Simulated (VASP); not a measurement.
# Ta3AsAu2O13 (Cm) in VASP: further runs, part 2 of 2

VASP 6.6.1. Earlier steps stand in the parts before.

### Step 3. Single point, PBE

This run uses another cell than the first one, of 14.26 Å³/atom.

The input, INCAR:

```
SYSTEM = Ta3AsAu2O13
ALGO = Normal
EDIFF = 1E-6
ENCUT = 520
GGA = PE
ISIF = 2
ISMEAR = -1
LASPH = .True.
LCHARG = .True.
LELF = .True.
LREAL = Auto
LVHAR = .True.
LWAVE = .False.
NBANDS = 84
NELM = 100
PREC = Accurate
SIGMA = 0.05
```

The input, KPOINTS:

```
k-points
0
Gamma
  5 5 2
  0 0 0
```

The input, POSCAR:

```
Ta3AsAu2O13
1.0
    6.8006700000     -1.9216300000     -0.0262100000
    6.8006700000      1.9216300000     -0.0262100000
   -1.7222500000      0.0000000000     10.3728800000
Ta As Au O
3 1 2 13
Direct
    0.2983200000      0.2983200000      0.6304200000
    0.3583800000      0.3583800000      0.0038600000
    0.6415300000      0.6415300000      0.9984100000
    0.7021000000      0.7021000000      0.3624900000
    0.6017600000      0.6017600000      0.6318100000
    0.3998900000      0.3998900000      0.3657700000
    0.3425700000      0.3425700000      0.8055700000
    0.4163800000      0.4163800000      0.5563500000
    0.7815900000      0.7815900000      0.5938900000
    0.6595800000      0.6595800000      0.2007100000
    0.5909500000      0.5909500000      0.4348600000
    0.2189700000      0.2189700000      0.4115600000
    0.6154600000      0.6154600000      0.8221400000
    0.1440000000      0.1440000000      0.6409700000
    0.3830000000      0.3830000000      0.1794700000
    0.8449800000      0.8449800000      0.3582500000
    0.5005000000      0.5005000000      0.0025800000
    0.8126900000      0.8126900000      0.9923200000
    0.1873700000      0.1873700000      0.0085600000
```

Potentials or basis: VASP PAW PBE potentials, release 64 (Ta_pv, As, Au, O).

Run with:

```bash
> cat potpaw_PBE.64/Ta_pv/POTCAR potpaw_PBE.64/As/POTCAR potpaw_PBE.64/Au/POTCAR potpaw_PBE.64/O/POTCAR > POTCAR
> mpirun -np 1 vasp_std > vasp.out
```

OUTCAR:

```text
SYSTEM = Ta3AsAu2O13
   EDIFF = 1E-6
   ENCUT = 520
   GGA = PE
   ISIF = 2
   ISMEAR = -1
   LASPH = .True.
   LREAL = Auto
   NELM = 100
   PREC = Accurate

 ion  position               nearest neighbor table
   1  0.298  0.298  0.630-   7 1.84   8 1.90   9 1.97   9 1.97  14 2.12  12 2.37   5 3.29   5 3.29
                             6 3.31
   2  0.358  0.358  0.004-  15 1.82  17 1.94  18 2.02  18 2.02   7 2.06  19 2.33   3 3.51   3 3.51

   3  0.642  0.642  0.998-  13 1.83  17 1.93  19 2.02  19 2.02  10 2.10  18 2.34   2 3.51   2 3.51

   4  0.702  0.702  0.362-  10 1.70  11 1.80  16 1.95  12 1.99  12 1.99
   5  0.602  0.602  0.632-  13 1.98  14 2.00  14 2.00  11 2.05   8 2.51   9 2.54   1 3.29   1 3.29
                             6 3.58
   6  0.400  0.400  0.366-  15 1.93   8 1.98  16 2.06  16 2.06  11 2.58  12 2.59   1 3.31   5 3.58

   7  0.343  0.343  0.806-   1 1.84   2 2.06
   8  0.416  0.416  0.556-   1 1.90   6 1.98   5 2.51
   9  0.782  0.782  0.594-   1 1.97   1 1.97   5 2.54
  10  0.660  0.660  0.201-   4 1.70   3 2.10
  11  0.591  0.591  0.435-   4 1.80   5 2.05   6 2.58
  12  0.219  0.219  0.412-   4 1.99   4 1.99   1 2.37   6 2.59
[... 229 lines left out ...]
  band No.  band energies     occupation
      1     -33.2661      2.00000
      2     -33.1980      2.00000
      3     -33.1367      2.00000
      4     -33.1105      2.00000
      5     -33.0898      2.00000
      6     -33.0482      2.00000
[... 1501 lines left out ...]
     80       6.5593      0.00000
     81       6.8342      0.00000
 [bands above 81 left out]

------------------------ aborting loop because EDIFF is reached ----------------------------------------

  FORCE on cell =-STRESS in cart. coord.  units (eV):
  Direction    XX          YY          ZZ          XY          YZ          ZX
  --------------------------------------------------------------------------------------
  -------------------------------------------------------------------------------------
  Total        0.6430138      1.0634980      1.7581325      0.0000000      0.0000000     -0.0678198
  in kB        3.8024022      6.2888961     10.3965524      0.0000000      0.0000000     -0.4010463
  external PRESSURE =       6.8292836 kB  Pullay stress =       0.0000000 kB

 VOLUME and BASIS-vectors are now :
 -----------------------------------------------------------------------------
  energy-cutoff  :      520.00
  volume of cell :      270.94
      direct lattice vectors                 reciprocal lattice vectors
     6.800670000 -1.921630000 -0.026210000     0.073569245 -0.260195771  0.012214991
     6.800670000  1.921630000 -0.026210000     0.073569245  0.260195771  0.012214991
    -1.722250000  0.000000000 10.372880000     0.000371787  0.000000000  0.096466971

 POSITION                                       TOTAL-FORCE (eV/Angst)
 -----------------------------------------------------------------------------------
      2.97181      0.00000      6.52363        -0.133714      0.000000     -0.077780
      4.86780      0.00000      0.02125        -0.041643      0.000000     -0.114063
      7.00616      0.00000     10.32276         0.035260      0.000000      0.170601
      8.92520      0.00000      3.72326         0.195231      0.000000      0.199729
      7.09661      0.00000      6.52215        -0.032714      0.000000     -0.042177
      4.80909      0.00000      3.77313         0.011390      0.000000     -0.005536
[... 11 lines left out ...]
      9.34465      0.00000     10.25062        -0.022560      0.000000     -0.008687
      2.53374      0.00000      0.07897         0.024860      0.000000     -0.002152
 -----------------------------------------------------------------------------------
    total drift:                                0.007646     -0.000000      0.003572

  FREE ENERGIE OF THE ION-ELECTRON SYSTEM (eV)
  ---------------------------------------------------
  free  energy   TOTEN  =      -142.0073752287 eV

  energy  without entropy=     -141.9883069223  energy(sigma->0) =     -141.99784108
```

OSZICAR:

```text
N       E                     dE             d eps       ncg     rms          rms(c)
DAV:   1     0.119982509018E+04    0.11998E+04   -0.75745E+04  3120   0.160E+03
DAV:   2    -0.681624029070E+02   -0.12680E+04   -0.12228E+04  3480   0.415E+02
DAV:   3    -0.173828608003E+03   -0.10567E+03   -0.10429E+03  3520   0.121E+02
DAV:   4    -0.176379359838E+03   -0.25508E+01   -0.25298E+01  3600   0.190E+01
DAV:   5    -0.176450605090E+03   -0.71245E-01   -0.71108E-01  3688   0.286E+00    0.687E+01
DAV:   6    -0.144106874846E+03    0.32344E+02   -0.19684E+02  3464   0.596E+01    0.374E+01
DAV:   7    -0.142302433505E+03    0.18044E+01   -0.21170E+01  3384   0.244E+01    0.187E+01
DAV:   8    -0.142042147497E+03    0.26029E+00   -0.30679E+00  3440   0.829E+00    0.626E+00
DAV:   9    -0.142014000415E+03    0.28147E-01   -0.34522E-01  3704   0.268E+00    0.189E+00
DAV:  10    -0.142008232315E+03    0.57681E-02   -0.85798E-02  3520   0.157E+00    0.100E+00
DAV:  11    -0.142007331194E+03    0.90112E-03   -0.15692E-02  3536   0.667E-01    0.283E-01
DAV:  12    -0.142007405548E+03   -0.74354E-04   -0.44253E-03  3560   0.297E-01    0.153E-01
DAV:  13    -0.142007362349E+03    0.43199E-04   -0.64029E-04  3432   0.122E-01    0.737E-02
DAV:  14    -0.142007371988E+03   -0.96390E-05   -0.23675E-04  3408   0.689E-02    0.364E-02
DAV:  15    -0.142007374153E+03   -0.21647E-05   -0.46431E-05  3816   0.335E-02    0.141E-02
DAV:  16    -0.142007374651E+03   -0.49777E-06   -0.12083E-05  3560   0.169E-02    0.948E-03
DAV:  17    -0.142007375229E+03   -0.57813E-06   -0.35833E-06  2848   0.813E-03
   1 F= -.14200738E+03 E0= -.14199784E+03  d E =-.190683E-01
```

Wall time 36 min (1 thread of Intel Xeon Platinum 8259CL at 2.50GHz (Skylake/Cascade Lake), shared host); peak memory 0.68 GiB.

Results:

```yaml
Free_energy: -142.0074 eV
Pressure: 0.7 GPa
Largest_force: 0.291 eV/Å
Band_gap_on_the_k_mesh: zero (bands 69 and 70 overlap by 0.14 eV)
```

Forces in eV/Å, atoms in the order of the input:
```
Ta  -0.134  0.000 -0.078
Ta  -0.042  0.000 -0.114
Ta   0.035  0.000  0.171
As   0.195  0.000  0.200
Au  -0.033  0.000 -0.042
Au   0.011  0.000 -0.006
O    0.032  0.000  0.117
O    0.141  0.000  0.010
O   -0.032  0.000 -0.009
O   -0.048  0.000 -0.287
O   -0.193  0.000  0.071
O    0.029  0.000 -0.002
O   -0.003  0.000 -0.160
O    0.014  0.000  0.006
O    0.010  0.000  0.127
O    0.019  0.000  0.012
O   -0.006  0.000 -0.004
O   -0.023  0.000 -0.009
O    0.025  0.000 -0.002
```

Stress tensor (GPa, compression positive):
```
 0.38  0.00 -0.04
 0.00  0.63  0.00
-0.04  0.00  1.04
```

Levels at points of the mesh, in eV from the Fermi level:
| k point | band 66 | band 67 | band 68 | band 69 | band 70 | band 71 | band 72 | band 73 |
| --- | --- | --- | --- | --- | --- | --- | --- | --- |
| (0.00, 0.00, 0.00) | -0.80 | -0.69 | -0.51 | -0.31 | -0.22 | 0.61 | 1.55 | 3.07 |
| (0.00, 0.00, 0.50) | -0.88 | -0.69 | -0.41 | -0.31 | -0.11 | 0.68 | 1.62 | 2.99 |

Caveat: spin-orbit coupling is left out, which moves the levels of the heavy elements.
